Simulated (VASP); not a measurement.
# CaF2 (Cmmm) in VASP: further runs

CaF2 is run at these levels: PBE; tasks: single point.

Everything below comes from runs of VASP 6.6.1. Logs are shortened: lines on timing, memory, paths and dates and some standing lists are left out, and cuts for length are marked.

### Step 1. The cell of the first run

It takes space group Cmmm (No. 65, orthorhombic). The conventional cell has a = 5.250 Å, b = 5.356 Å, c = 3.023 Å, α = 90.00°, β = 90.00°, γ = 90.00°. Within 3.2 Å of Ca (site symmetry mmm) lie 8 F at 2.41 Å and 2 Ca at 3.02 Å. Within 3.2 Å of F (site symmetry 2/m) lie 4 Ca at 2.41 Å and 6 F at 2.62 to 3.02 Å.

### Step 2. Single point, PBE (strain -0.0200 x Voigt [0, 0, 0, 0, 0, 1])

File INCAR:

```
SYSTEM = CaF2
ALGO = Normal
EDIFF = 1E-6
ENCUT = 600
GGA = PE
GGA_COMPAT = .FALSE.
ISIF = 2
ISMEAR = 0
LASPH = .TRUE.
LCHARG = .FALSE.
LREAL = .FALSE.
LWAVE = .FALSE.
NBANDS = 19
NELM = 120
PREC = Accurate
SIGMA = 0.05
```

File KPOINTS:

```
k-points
0
G
  6 6 8
  0 0 0
```

File POSCAR:

```
CaF2
1.0
    3.7495730000     -0.0374957300      0.0000000000
   -0.0374957300      3.7495730000      0.0000000000
    0.0000000000      0.0000000000      3.0228940000
Ca F
1 2
Direct
    0.0000000000      0.0000000000      0.5000000000
    0.0000000000      0.5000000000      0.0000000000
    0.5000000000      0.0000000000      0.0000000000
```

Potentials or basis: VASP PAW PBE potentials, release 64 (Ca_sv, F).

Launch:

```sh
> cat potpaw_PBE.64/Ca_sv/POTCAR potpaw_PBE.64/F/POTCAR > POTCAR
> mpirun -np 1 vasp_std > vasp.out
```

OUTCAR:

```text
SYSTEM = CaF2
   EDIFF = 1E-6
   ENCUT = 600
   GGA = PE
   ISIF = 2
   ISMEAR = 0
   LASPH = .TRUE.
   LREAL = .FALSE.
   NELM = 120
   PREC = Accurate

 ion  position               nearest neighbor table
   1  0.000  0.000  0.500-   2 2.41   3 2.41   2 2.41   3 2.41   2 2.41   2 2.41   3 2.41   3 2.41

   2  0.000  0.500  0.000-   1 2.41   1 2.41   1 2.41   1 2.41
   3  0.500  0.000  0.000-   1 2.41   1 2.41   1 2.41   1 2.41

  LATTYP: Found a base centered orthorhombic cell.
 ALAT       =     5.2496700198
 B/A-ratio  =     1.0202020202
 C/A-ratio  =     0.5758255259

  Lattice vectors:

 A1 = (   3.7495730000,  -0.0374957300,   0.0000000000)
 A2 = (  -0.0374957300,   3.7495730000,   0.0000000000)
 A3 = (   0.0000000000,   0.0000000000,   3.0228940000)

Analysis of symmetry for initial positions (statically):
=====================================================================
 Subroutine PRICEL returns:
 Original cell was already a primitive cell.

 Routine SETGRP: Setting up the symmetry group for a
 base centered orthorhombic supercell.

 Subroutine GETGRP returns: Found  8 space group operations
 (whereof  8 operations were pure point group operations)
 out of a pool of  8 trial point group operations.

The static configuration has the point symmetry D_2h.

Analysis of symmetry for dynamics (positions and initial velocities):
=====================================================================
 Subroutine PRICEL returns:
 Original cell was already a primitive cell.

 Routine SETGRP: Setting up the symmetry group for a
 base centered orthorhombic supercell.

 Subroutine GETGRP returns: Found  8 space group operations
 (whereof  8 operations were pure point group operations)
 out of a pool of  8 trial point group operations.

The dynamic configuration has the point symmetry D_2h.

 Subroutine INISYM returns: Found  8 space group operations
 (whereof  8 operations are pure point group operations),
 and found     1 'primitive' translations

----------------------------------------------------------------------------------------

                                     Primitive cell

  volume of cell :      42.4955

  direct lattice vectors                    reciprocal lattice vectors
     3.749573000 -0.037495730  0.000000000     0.266723707  0.002667237  0.000000000
    -0.037495730  3.749573000  0.000000000     0.002667237  0.266723707  0.000000000
     0.000000000  0.000000000  3.022894000     0.000000000  0.000000000  0.330808821

  length of vectors
     3.749760474  3.749760474  3.022894000     0.266737043  0.266737043  0.330808821

  position of ions in fractional coordinates (direct lattice)
     0.000000000  0.000000000  0.500000000
     0.000000000  0.500000000  0.000000000
     0.500000000  0.000000000  0.000000000

  ion indices of the primitive-cell ions
   primitive index   ion index
                 1           1
                 2           2
                 3           3

----------------------------------------------------------------------------------------

 KPOINTS: k-points

Automatic generation of k-mesh.
 Grid dimensions read from file:
 generate k-points for:    6    6    8

 Generating k-lattice:

  Cartesian coordinates                     Fractional coordinates (reciprocal lattice)
     0.044453951  0.000444540  0.000000000     0.166666667  0.000000000  0.000000000
     0.000444540  0.044453951  0.000000000     0.000000000  0.166666667  0.000000000
     0.000000000  0.000000000  0.041351103     0.000000000  0.000000000  0.125000000

  Length of vectors
     0.044456174  0.044456174  0.041351103

  Shift w.r.t. Gamma in fractional coordinates (k-lattice)
     0.000000000  0.000000000  0.000000000

 Subroutine IBZKPT returns following result:
 ===========================================

 Found     65 irreducible k-points:

 Following reciprocal coordinates:
            Coordinates               Weight
  0.000000  0.000000  0.000000      1.000000
  0.166667 -0.000000  0.000000      4.000000
  0.333333  0.000000  0.000000      4.000000
  0.500000  0.000000  0.000000      2.000000
  0.166667  0.166667  0.000000      2.000000
  0.333333  0.166667  0.000000      4.000000
[... 16 lines left out ...]
  0.333333  0.333333  0.125000      4.000000
  0.500000  0.333333  0.125000      8.000000
 [... further k-points ...]
   k-points           NKPTS =     65   k-points in BZ     NKDIM =     65   number of bands    NBANDS=     19
   number of dos      NEDOS =    301   number of ions     NIONS =      3
   total plane-waves  NPLWV =  21600
   dimension x,y,z NGX =    30 NGY =   30 NGZ =   24
   dimension x,y,z NGXF=    60 NGYF=   60 NGZF=   48
   ions per type =               1   2
   NGX,Y,Z   is equivalent  to a cutoff of  13.30, 13.30, 13.20 a.u.
   NGXF,Y,Z  is equivalent  to a cutoff of  26.60, 26.60, 26.40 a.u.
 SYSTEM =  CaF2
   PREC   = accura    normal or accurate (medium, high low for compatibility)
[... 43 lines left out ...]
 maximum number of plane-waves:      1436
 NGX is ok and might be reduce to    30
   NGX = 15   NGY = 15   NGZ = 13

 number of electron      24.0000014 magnetization

 Free energy of the ion-electron system (eV)
  ---------------------------------------------------
  ext. energy  EPLUGINS =         0.00000000
  ---------------------------------------------------
  free energy    TOTEN  =       -16.62140211 eV

  energy without entropy =      -16.62140211  energy(sigma->0) =      -16.62140211

 E-fermi :  -0.2069     XC(G=0):  -9.4149

 val. band max:       -0.4403264515   @ k =   0.5000   0.5000   0.5000
 cond. band min:       4.6987908740   @ k =   0.0000   0.0000   0.0000
 fundamental gap:      5.1391173255
 Fermi energy:        -0.2069317205

 k-point     1 :       0.0000    0.0000    0.0000
  band No.  band energies     occupation
      1     -37.9825      2.00000
      2     -20.9999      2.00000
      3     -20.3593      2.00000
      4     -18.9289      2.00000
      5     -18.9223      2.00000
      6     -18.6706      2.00000
[... 11 lines left out ...]
     18       8.5839      0.00000
     19      14.9689      0.00000

 k-point     2 :       0.1667   -0.0000    0.0000
  band No.  band energies     occupation
      1     -37.9788      2.00000
      2     -21.0521      2.00000
      3     -20.4992      2.00000
      4     -18.9224      2.00000
      5     -18.7079      2.00000
      6     -18.6655      2.00000
[... 11 lines left out ...]
     18       8.8160      0.00000
     19      13.9705      0.00000

 k-point     3 :       0.3333    0.0000    0.0000
  band No.  band energies     occupation
      1     -37.9715      2.00000
      2     -21.2003      2.00000
      3     -20.6417      2.00000
      4     -18.9157      2.00000
      5     -18.6552      2.00000
      6     -18.3655      2.00000
[... 11 lines left out ...]
     18       9.2908      0.00000
     19      12.3163      0.00000

 k-point     4 :       0.5000    0.0000    0.0000
  band No.  band energies     occupation
      1     -37.9679      2.00000
      2     -21.2863      2.00000
      3     -20.6754      2.00000
      4     -18.9124      2.00000
      5     -18.6500      2.00000
      6     -18.2196      2.00000
[... 11 lines left out ...]
     18       9.5331      0.00000
     19      11.2841      0.00000

 k-point     5 :       0.1667    0.1667    0.0000
  band No.  band energies     occupation
      1     -37.9752      2.00000
      2     -21.0724      2.00000
      3     -20.6650      2.00000
      4     -18.7445      2.00000
      5     -18.6701      2.00000
      6     -18.6603      2.00000
[... 11 lines left out ...]
     18       8.8479      0.00000
     19      13.8492      0.00000
[... 334 lines left out ...]
      2     -21.1744      2.00000
      3     -20.7907      2.00000
      4     -18.8419      2.00000
      5     -18.6065      2.00000
      6     -18.3955      2.00000
[... 11 lines left out ...]
     18       9.4510      0.00000
     19      12.6988      0.00000

 k-point    22 :      -0.1667    0.1667    0.1250
  band No.  band energies     occupation
      1     -37.9590      2.00000
      2     -21.1322      2.00000
      3     -20.6011      2.00000
      4     -18.8651      2.00000
      5     -18.6990      2.00000
      6     -18.5496      2.00000
[... 11 lines left out ...]
     18       8.9678      0.00000
     19      14.1246      0.00000

 k-point    23 :       0.3333    0.3333    0.1250
  band No.  band energies     occupation
      1     -37.9453      2.00000
      2     -21.1448      2.00000
      3     -21.0386      2.00000
      4     -18.7957      2.00000
      5     -18.3980      2.00000
      6     -18.3892      2.00000
[... 11 lines left out ...]
     18      10.0626      0.00000
     19      13.3723      0.00000

 k-point    24 :       0.5000    0.3333    0.1250
  band No.  band energies     occupation
      1     -37.9419      2.00000
      2     -21.1955      2.00000
      3     -21.0803      2.00000
      4     -18.7785      2.00000
      5     -18.3919      2.00000
      6     -18.2971      2.00000
[... 11 lines left out ...]
     18      11.1418      0.00000
     19      11.7994      0.00000

 [... further k-points ...]
[... 5 lines left out ...]
  --------------------------------------------------------------------------------------
  -------------------------------------------------------------------------------------
  Total       -0.0194608     -0.0194608     -0.0139520      0.2692358      0.0000000      0.0000000
  in kB       -0.7337181     -0.7337181     -0.5260236     10.1508019      0.0000000      0.0000000
  external PRESSURE =      -0.6644866 kB  Pullay stress =       0.0000000 kB

 VOLUME and BASIS-vectors are now :
 -----------------------------------------------------------------------------
  energy-cutoff  :      600.00
  volume of cell :       42.50
      direct lattice vectors                 reciprocal lattice vectors
     3.749573000 -0.037495730  0.000000000     0.266723707  0.002667237  0.000000000
    -0.037495730  3.749573000  0.000000000     0.002667237  0.266723707  0.000000000
     0.000000000  0.000000000  3.022894000     0.000000000  0.000000000  0.330808821

 POSITION                                       TOTAL-FORCE (eV/Angst)
 -----------------------------------------------------------------------------------
      0.00000      0.00000      1.51145         0.000000      0.000000      0.000000
     -0.01875      1.87479      0.00000        -0.000000      0.000000      0.000000
      1.87479     -0.01875      0.00000         0.000000      0.000000      0.000000
 -----------------------------------------------------------------------------------
    total drift:                                0.000000      0.000000      0.000000

  FREE ENERGIE OF THE ION-ELECTRON SYSTEM (eV)
  ---------------------------------------------------
  free  energy   TOTEN  =       -16.6214021090 eV

  energy  without entropy=      -16.6214021090  energy(sigma->0) =      -16.62140211
```

Run time: 47 s. Hardware: 1 thread of Intel Xeon 8259CL, shared host; peak memory 0.2 GiB.

Results:

| Property | Result |
| --- | --- |
| Free energy | -16.6214 eV |
| Pressure | -0.1 GPa |
| Band gap on the k mesh | 5.14 eV (least direct gap 5.66 eV) |

Caveat: the cell differs from its parent crystal (strain -0.0200 x Voigt [0, 0, 0, 0, 0, 1]). A k mesh can miss the band edges.

### Step 3. Single point, PBE (strain +0.0150 x Voigt [0, 0, 0, 0, 0, 1])

File INCAR:

```
PREC     = Accurate       # precision mode
ENCUT    = 600            # plane-wave cutoff, eV
EDIFF    = 1E-6           # SCF threshold, eV
ISMEAR   = 0              # smearing method
SIGMA    = 0.05           # smearing width, eV
LREAL    = False          # projectors in reciprocal space
LASPH    = True           # aspherical terms in the spheres
NELM     = 120            # most SCF steps
ALGO     = Normal         # electronic algorithm
ISIF     = 2              # what is computed and relaxed
LWAVE    = False          # write WAVECAR
LCHARG   = False          # write CHGCAR
GGA      = PE             # functional
NBANDS   = 19             # bands
GGA_COMPAT= False
```

File KPOINTS:

```
regular mesh
0
Gamma
  6 6 8
```

File POSCAR:

```
CaF2
1.0
    3.7495730000      0.0281217975      0.0000000000
    0.0281217975      3.7495730000      0.0000000000
    0.0000000000      0.0000000000      3.0228940000
Ca F
1 2
Direct
    0.0000000000      0.0000000000      0.5000000000
    0.0000000000      0.5000000000      0.0000000000
    0.5000000000      0.0000000000      0.0000000000
```

Potentials or basis: VASP PAW PBE potentials, release 64 (Ca_sv, F).

Launch:

```sh
> cat potpaw_PBE.64/Ca_sv/POTCAR potpaw_PBE.64/F/POTCAR > POTCAR
> mpirun -np 1 vasp_std > vasp.out
```

Run time: 47 s. Hardware: 1 thread of Intel Xeon 8259CL, shared host; peak memory 0.2 GiB.

The run converged. Its results:

```
Free energy            : -16.6225 eV
Pressure               : -0.1 GPa
Band gap on the k mesh : 5.14 eV (least direct gap 5.68 eV)
```

Stress tensor (GPa, compression positive):
```
-0.08 -0.76  0.00
-0.76 -0.08  0.00
 0.00  0.00 -0.05
```

Levels at points of the mesh, in eV from the valence-band top:
| k point | band 10 | band 11 | band 12 | band 13 | band 14 | band 15 |
| --- | --- | --- | --- | --- | --- | --- |
| (0.00, 0.00, 0.00) | -1.07 | -0.65 | -0.54 | 5.14 | 6.47 | 7.59 |
| (0.50, 0.00, 0.00) | -1.55 | -1.39 | -1.25 | 6.29 | 7.82 | 8.27 |
| (0.50, 0.50, 0.00) | -1.57 | -1.12 | -0.08 | 7.13 | 7.70 | 9.86 |
| (0.00, 0.00, 0.50) | -2.51 | -0.60 | -0.49 | 8.55 | 8.79 | 9.40 |
| (0.50, 0.00, 0.50) | -1.80 | -1.34 | -1.09 | 8.03 | 8.09 | 9.17 |
| (0.50, 0.50, 0.50) | -2.10 | -0.82 | 0.00 | 6.43 | 7.76 | 7.80 |

Caveat: the cell differs from its parent crystal (strain +0.0150 x Voigt [0, 0, 0, 0, 0, 1]). A k mesh can miss the band edges.

### Step 4. Single point, PBE (strain +0.0050 x Voigt [0, 0, 0, 0, 0, 1])

File INCAR:

```
SYSTEM = CaF2
  ALGO = Normal
  EDIFF = 1E-6
  ENCUT = 600
  GGA = PE
  GGA_COMPAT = .FALSE.
  ISIF = 2
  ISMEAR = 0
  LASPH = .TRUE.
  LCHARG = .FALSE.
  LREAL = .FALSE.
  LWAVE = .FALSE.
  NBANDS = 19
  NELM = 120
  PREC = Accurate
  SIGMA = 0.05
```

File KPOINTS:

```
k-points
0
G
  6 6 8
  0 0 0
```

File POSCAR:

```
CaF2
1.0
    3.7495730000      0.0093739325      0.0000000000
    0.0093739325      3.7495730000      0.0000000000
    0.0000000000      0.0000000000      3.0228940000
Ca F
1 2
Direct
    0.0000000000      0.0000000000      0.5000000000
    0.0000000000      0.5000000000      0.0000000000
    0.5000000000      0.0000000000      0.0000000000
```

Launch:

```sh
> cat potpaw_PBE.64/Ca_sv/POTCAR potpaw_PBE.64/F/POTCAR > POTCAR
> mpirun -np 1 vasp_std > vasp.out
```

It took 48 s on 1 thread of Intel Xeon 8259CL, shared host; peak memory 0.2 GiB.

The run converged. Its results:

* Free energy: -16.6239 eV
* Pressure: -0.1 GPa
* Band gap on the k mesh: 5.15 eV (least direct gap 5.72 eV)

Stress tensor (GPa, compression positive):
```
-0.09 -0.25  0.00
-0.25 -0.09  0.00
 0.00  0.00 -0.05
```

Levels at points of the mesh, in eV from the valence-band top:
```
           k point  band 9  band 10  band 11  band 12  band 13  band 14  band 15  band 16
(0.00, 0.00, 0.00)   -1.45    -1.07    -0.61    -0.57     5.15     6.48     7.59     8.27
(0.50, 0.00, 0.00)   -1.61    -1.55    -1.39    -1.25     6.29     7.82     8.28     9.09
(0.50, 0.50, 0.00)   -1.59    -1.58    -1.11    -0.08     7.13     7.71     9.87    10.04
(0.00, 0.00, 0.50)   -2.96    -2.51    -0.56    -0.52     8.56     8.79     9.41     9.71
(0.50, 0.00, 0.50)   -2.19    -1.79    -1.34    -1.08     8.03     8.09     9.17     9.51
(0.50, 0.50, 0.50)   -2.12    -2.11    -0.82     0.00     6.43     7.78     7.79     9.05
```

Caveat: the cell differs from its parent crystal (strain +0.0050 x Voigt [0, 0, 0, 0, 0, 1]).

### Step 5. Single point, PBE (strain +0.0125 x Voigt [0, 0, 0, 0, 0, 1])

File INCAR:

```
SYSTEM = CaF2
PREC = Accurate
ENCUT = 600
EDIFF = 1E-6
ISMEAR = 0
SIGMA = 0.05
LREAL = .False.
LASPH = .True.
NELM = 120
ALGO = Normal
ISIF = 2
LWAVE = .False.
LCHARG = .True.
GGA = PE
LELF = .True.
LVHAR = .True.
NBANDS = 19
GGA_COMPAT = .False.
```

File KPOINTS:

```
Automatic mesh
0
Gamma
  6 6 8
  0 0 0
```

File POSCAR:

```
CaF2
1.0
    3.7495730000      0.0234348312      0.0000000000
    0.0234348312      3.7495730000      0.0000000000
    0.0000000000      0.0000000000      3.0228940000
Ca F
1 2
Direct
    0.0000000000      0.0000000000      0.5000000000
    0.0000000000      0.5000000000      0.0000000000
    0.5000000000      0.0000000000      0.0000000000
```

Launch:

```sh
> cat potpaw_PBE.64/Ca_sv/POTCAR potpaw_PBE.64/F/POTCAR > POTCAR
> mpirun -np 1 vasp_std > vasp.out
```

It took 49 s on 1 thread of Intel Xeon 8259CL, shared host; peak memory 0.2 GiB.

Results (log left out):

| Quantity | Value |
| --- | --- |
| Free energy | -16.6230 eV |
| Pressure | -0.1 GPa |
| Band gap on the k mesh | 5.14 eV (least direct gap 5.69 eV) |

Stress tensor (GPa, compression positive):
```
-0.08 -0.63  0.00
-0.63 -0.08  0.00
 0.00  0.00 -0.05
```

Levels at points of the mesh, in eV from the valence-band top:
| k point | band 8 | band 9 | band 10 | band 11 | band 12 | band 13 | band 14 | band 15 | band 16 | band 17 |
| --- | --- | --- | --- | --- | --- | --- | --- | --- | --- | --- |
| (0.00, 0.00, 0.00) | -2.30 | -1.45 | -1.07 | -0.64 | -0.55 | 5.14 | 6.47 | 7.59 | 8.27 | 9.03 |
| (0.50, 0.00, 0.00) | -1.78 | -1.61 | -1.55 | -1.39 | -1.25 | 6.29 | 7.82 | 8.27 | 9.09 | 9.31 |
| (0.50, 0.50, 0.00) | -3.00 | -1.61 | -1.58 | -1.12 | -0.08 | 7.13 | 7.70 | 9.87 | 10.03 | 10.05 |
| (0.00, 0.00, 0.50) | -3.00 | -2.95 | -2.51 | -0.59 | -0.50 | 8.55 | 8.79 | 9.40 | 9.70 | 9.74 |
| (0.50, 0.00, 0.50) | -2.54 | -2.19 | -1.80 | -1.34 | -1.08 | 8.03 | 8.09 | 9.17 | 9.51 | 9.56 |
| (0.50, 0.50, 0.50) | -2.39 | -2.14 | -2.11 | -0.82 | 0.00 | 6.43 | 7.76 | 7.80 | 9.04 | 9.95 |

Caveat: the cell differs from its parent crystal (strain +0.0125 x Voigt [0, 0, 0, 0, 0, 1]). A k mesh can miss the band edges.

### Step 6. Summary

```csv
cell,gap on the mesh (eV),pressure (GPa)
"a = 3.750, b = 3.750, c = 3.023 Å, angles 90.0, 90.0, 91.1°, 3 atoms",5.14,-0.1
"a = 3.750, b = 3.750, c = 3.023 Å, angles 90.0, 90.0, 89.1°, 3 atoms",5.14,-0.1
"a = 3.750, b = 3.750, c = 3.023 Å, angles 90.0, 90.0, 89.7°, 3 atoms",5.15,-0.1
"a = 3.750, b = 3.750, c = 3.023 Å, angles 90.0, 90.0, 89.3°, 3 atoms",5.14,-0.1
```

Alike in all rows: task single point; level PBE; potentials or basis VASP PAW PBE potentials, release 64 (Ca_sv, F); no spin polarisation; k mesh 6 × 6 × 8; cutoff (eV) 600; smearing gaussian 0.05 eV.

Total energies depend on the potentials used, so only differences within one code and one set of settings carry meaning.
